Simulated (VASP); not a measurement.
# Hg2SeCl6 (a cell with a defect) in VASP: a series of runs

The runs below take Hg2SeCl6 (a cell with a defect) through single point, molecular dynamics, with PBE.

Program: VASP 6.6.1. These are calculated values, not measurements. Logs are shortened: lines on timing, memory, paths and dates and some standing lists are left out, and cuts for length are marked.

### 1 The cell of the first run

The cell holds a defect, 9 atoms: a = 6.964 Å, b = 6.876 Å, c = 7.092 Å, α = 61.85°, β = 61.09°, γ = 61.45°.

### 2 Single point, PBE

INCAR reads:

```
PREC = Accurate
ENCUT = 520
EDIFF = 1E-6
ISMEAR = -1
SIGMA = 0.1
LREAL = F
LASPH = T
NELM = 100
ALGO = Normal
ISIF = 2
LWAVE = F
LCHARG = T
GGA = PE
LELF = T
LVHAR = T
NBANDS = 46
```

KPOINTS reads:

```
Automatic mesh
0
Gamma
  3 3 3
```

POSCAR reads:

```
Hg2SeCl6
1.0
   -0.0882640000      4.9734160000      4.8741270000
    4.8683350000     -0.0699970000      4.8558590000
    4.9694210000      5.0562350000     -0.1710830000
Hg Se Cl
2 1 6
Direct
    0.2513958637      0.2565695409      0.2371064413
    0.7368665332      0.7554341842      0.7498930174
    0.9996606407      0.9939635983      0.0035129389
    0.7556343153      0.2419278033      0.2520643179
    0.2432079409      0.7507076007      0.2398990584
    0.2359269107      0.7600924393      0.7654789618
    0.7539255105      0.2318846142      0.7722548558
    0.2567579575      0.2401085549      0.7627127190
    0.7511368908      0.7732432830      0.2357508065
```

Potentials or basis: VASP PAW PBE potentials, release 64 (Hg, Se, Cl).

Started as:

```console
$ cat potpaw_PBE.64/Hg/POTCAR potpaw_PBE.64/Se/POTCAR potpaw_PBE.64/Cl/POTCAR > POTCAR
$ mpirun -np 1 vasp_std > vasp.out
```

OUTCAR:

```text
PREC = Accurate
   ENCUT = 520
   EDIFF = 1E-6
   ISMEAR = -1
   LREAL = F
   LASPH = T
   NELM = 100
   ISIF = 2
   GGA = PE

 ion  position               nearest neighbor table
   1  0.251  0.257  0.237-
   2  0.737  0.755  0.750-
   3  1.000  0.994  0.004-   9 2.33   6 2.34   7 2.41   5 2.42   4 2.46   8 2.49
   4  0.756  0.242  0.252-   3 2.46
   5  0.243  0.751  0.240-   3 2.42
   6  0.236  0.760  0.765-   3 2.34
   7  0.754  0.232  0.772-   3 2.41
   8  0.257  0.240  0.763-   3 2.49
   9  0.751  0.773  0.236-   3 2.33

  LATTYP: Found a triclinic cell.
 ALAT       =    12.0862970597
 B/A-ratio  =     0.5689422835
 C/A-ratio  =     0.5911083455
 COS(alpha) =     0.0023994750
 COS(beta)  =     0.2879185947
 COS(gamma) =     0.8624643562

  Lattice vectors:

 A1 = (  -9.8249340000,   5.1134100000,  -4.8375910000)
 A2 = (  -4.8683350000,   0.0699970000,  -4.8558590000)
 A3 = (  -5.0576850000,  -0.0828190000,   5.0452100000)

Analysis of symmetry for initial positions (statically):
=====================================================================
 Subroutine PRICEL returns:
 Original cell was already a primitive cell.

 Routine SETGRP: Setting up the symmetry group for a
 triclinic supercell.

 Subroutine GETGRP returns: Found  1 space group operations
 (whereof  1 operations were pure point group operations)
 out of a pool of  2 trial point group operations.

The static configuration has the point symmetry C_1 .

Analysis of symmetry for dynamics (positions and initial velocities):
=====================================================================
 Subroutine PRICEL returns:
 Original cell was already a primitive cell.

 Routine SETGRP: Setting up the symmetry group for a
 triclinic supercell.

 Subroutine GETGRP returns: Found  1 space group operations
 (whereof  1 operations were pure point group operations)
 out of a pool of  2 trial point group operations.

The dynamic configuration has the point symmetry C_1 .

 Subroutine INISYM returns: Found  1 space group operations
 (whereof  1 operations are pure point group operations),
 and found     1 'primitive' translations

----------------------------------------------------------------------------------------

                                     Primitive cell
[... 97 lines left out ...]
   NSW    =      0    number of steps for IOM
   IBRION =     -1    ionic relax: 0-MD 1-quasi-New 2-CG
   NFREE  =      0    steps in history (QN), initial steepest desc. (CG)
   ISIF   =      2    stress and relaxation
   ISYM   =      2    0-nonsym 1-usesym 2-fastsym
   POTIM  = 0.5000    time-step for ionic-motion
   TEBEG  =    0.0;   TEEND  =   0.0 temperature during run
   PSTRESS=    0.0 pullay stress
   NELECT =      72.0000    total number of electrons
   NUPDOWN=      -1.0000    fix difference up-down
   EMIN   =  10.00;   EMAX   =-10.00  energy-range for DOS
   EFERMI =   0.00;   METHOD = LEGACY
   ISMEAR =    -1;   SIGMA  =   0.10  broadening in eV -4-tet -1-fermi 0-gaus
   EFERMI_NEDOS =   21; number of points for ismear=-14 and -15
   IALGO  =     38    algorithm
   IMIX   =      4    mixing-type and parameters
     AMIX     =   0.40;   BMIX     =  1.00
     AMIX_MAG =   1.60;   BMIX_MAG =  1.00
  volume/ion in A,a.u.               =      27.56       185.95
  Fermi-wavevector in a.u.,A,eV,Ry     =   1.084022  2.048504 15.988245  1.175103
  Thomas-Fermi vector in A             =   2.220102
   LORBIT       =      0    0 simple, 1 ext, 2 COOP (PROOUT), +10 PAW based schemes
   GGA     = PE    functional components
   LHFCALC =     F    Hartree Fock is set to
   AEXX    =    0.0000 exact exchange contribution
   IVDW    =     0    specifies the selected vdW correction
   LEPSILON=     F    determine dielectric tensor
   LRPA    =     F    only Hartree local field effects (RPA)
 non-spin polarized calculation
  energy-cutoff  :      520.00
  volume of cell :      248.00
 maximum number of plane-waves:      6694
 NGX is ok and might be reduce to    54
   NGX = 25   NGY = 25   NGZ = 27

 number of electron      72.0000001 magnetization

 Free energy of the ion-electron system (eV)
  ---------------------------------------------------
  ext. energy  EPLUGINS =         0.00000000
  ---------------------------------------------------
  free energy    TOTEN  =       -16.32543502 eV

  energy without entropy =      -16.16719383  energy(sigma->0) =      -16.24631443

 E-fermi :   0.3997     XC(G=0):  -8.5632

 val. band max:        0.3299152733   @ k =   0.3333   0.3333   0.3333
 cond. band min:       0.4609604543   @ k =   0.3333   0.0000   0.3333
 fundamental gap:      0.1310451810
 Fermi energy:         0.3996624061

 k-point     1 :       0.0000    0.0000    0.0000
  band No.  band energies     occupation
      1     -16.0891      2.00000
      2     -13.9610      2.00000
      3     -13.8191      2.00000
      4     -13.7340      2.00000
      5     -13.3252      2.00000
      6     -13.2129      2.00000
[... 675 lines left out ...]
     45       6.5497      0.00000
     46       7.0887      0.00000

------------------------ aborting loop because EDIFF is reached ----------------------------------------

  FORCE on cell =-STRESS in cart. coord.  units (eV):
  Direction    XX          YY          ZZ          XY          YZ          ZX
  --------------------------------------------------------------------------------------
  -------------------------------------------------------------------------------------
  Total       -0.2134916     -0.6349221     -0.1716798      0.0643237     -0.1064212      0.4032246
  in kB       -1.3792667     -4.1019266     -1.1091409      0.4155643     -0.6875363      2.6050401
  external PRESSURE =      -2.1967781 kB  Pullay stress =       0.0000000 kB

 VOLUME and BASIS-vectors are now :
 -----------------------------------------------------------------------------
  energy-cutoff  :      520.00
  volume of cell :      248.00
      direct lattice vectors                 reciprocal lattice vectors
    -0.088264000  4.973416000  4.874127000    -0.098955124  0.100662045  0.100660405
     4.868335000 -0.069997000  4.855859000     0.102806851 -0.097608725  0.101458772
     4.969421000  5.056235000 -0.171083000     0.098757508  0.097411109 -0.097607065

 POSITION                                       TOTAL-FORCE (eV/Angst)
 -----------------------------------------------------------------------------------
      2.40516      2.43120      2.43064        -0.044844     -0.062356      0.019995
      7.33920      7.40350      7.13157         0.043589     -0.034958      0.002383
      4.76817      4.91992      9.69842         0.449909      0.040502      0.460848
      2.36370      5.01565      4.81470        -0.013113      0.049153      0.117799
      4.82539      2.37001      4.78971         0.005356      0.098299     -0.044321
      7.48355      4.99060      4.70988        -0.385684     -0.034777     -0.084099
      4.90001      7.63806      4.66861         0.019643     -0.109832      0.134495
      4.93651      5.11661      2.28692         0.053312     -0.001861     -0.131595
      4.86965      4.87360      7.37556        -0.128169      0.055829     -0.475504
 -----------------------------------------------------------------------------------
    total drift:                                0.000248      0.000198      0.000176

  FREE ENERGIE OF THE ION-ELECTRON SYSTEM (eV)
  ---------------------------------------------------
  free  energy   TOTEN  =       -16.3254350217 eV

  energy  without entropy=      -16.1671938300  energy(sigma->0) =      -16.24631443
```

OSZICAR:

```text
N       E                     dE             d eps       ncg     rms          rms(c)
DAV:   1     0.530146094049E+03    0.53015E+03   -0.32781E+04  1288   0.138E+03
DAV:   2     0.274941344849E+02   -0.50265E+03   -0.48590E+03  1594   0.296E+02
DAV:   3    -0.181425332891E+02   -0.45637E+02   -0.45092E+02  1568   0.889E+01
DAV:   4    -0.188541301740E+02   -0.71160E+00   -0.71031E+00  1400   0.125E+01
DAV:   5    -0.188683576606E+02   -0.14227E-01   -0.14226E-01  1508   0.180E+00    0.140E+01
DAV:   6    -0.163574908682E+02    0.25109E+01   -0.39592E+00  1716   0.136E+01    0.106E+01
DAV:   7    -0.163466451799E+02    0.10846E-01   -0.12828E+00  1354   0.432E+00    0.609E+00
DAV:   8    -0.163272782129E+02    0.19367E-01   -0.10618E-01  1474   0.180E+00    0.171E+00
DAV:   9    -0.163250793456E+02    0.21989E-02   -0.24440E-02  1466   0.883E-01    0.326E-01
DAV:  10    -0.163252352483E+02   -0.15590E-03   -0.51923E-03  1324   0.495E-01    0.223E-01
DAV:  11    -0.163254216313E+02   -0.18638E-03   -0.12127E-03  1400   0.214E-01    0.102E-01
DAV:  12    -0.163254316706E+02   -0.10039E-04   -0.15717E-04  1360   0.785E-02    0.441E-02
DAV:  13    -0.163254345001E+02   -0.28294E-05   -0.86916E-05  1386   0.464E-02    0.138E-02
DAV:  14    -0.163254350217E+02   -0.52162E-06   -0.76473E-06  1330   0.142E-02
   1 F= -.16325435E+02 E0= -.16246314E+02  d E =-.158241E+00
```

stdout:

```text
POSCAR found type information on POSCAR HgSeCl
 POSCAR found :  3 types and       9 ions
 scaLAPACK will be used
 LDA part: xc-table for (Slater+PW92), standard interpolation
 POSCAR, INCAR and KPOINTS ok, starting setup
 FFT: planning ... GRIDC
 FFT: planning ... GRID_SOFT
 FFT: planning ... GRID
 WAVECAR not read
 entering main loop
```

Run time: 1.8 min. Hardware: 1 thread of Intel Xeon 6975P-C (Granite Rapids), shared host; peak memory 0.47 GiB.

What came out:

```
Free energy            : -16.3254 eV
Pressure               : -0.2 GPa
Largest force          : 0.645 eV/Å
Band gap on the k mesh : zero (band 36 reaches 0.58 eV, above the bottom of band 37 at -0.33 eV)
```

Forces in eV/Å, atoms in the order of the input:
```
Hg  -0.045 -0.062  0.020
Hg   0.044 -0.035  0.002
Se   0.450  0.041  0.461
Cl  -0.013  0.049  0.118
Cl   0.005  0.098 -0.044
Cl  -0.386 -0.035 -0.084
Cl   0.020 -0.110  0.134
Cl   0.053 -0.002 -0.132
Cl  -0.128  0.056 -0.476
```

Caveat: the k points lie up to 0.37 Å⁻¹ apart; spin-orbit coupling is left out, which moves the levels of the heavy elements.

(Continued in part 2 of 2.)
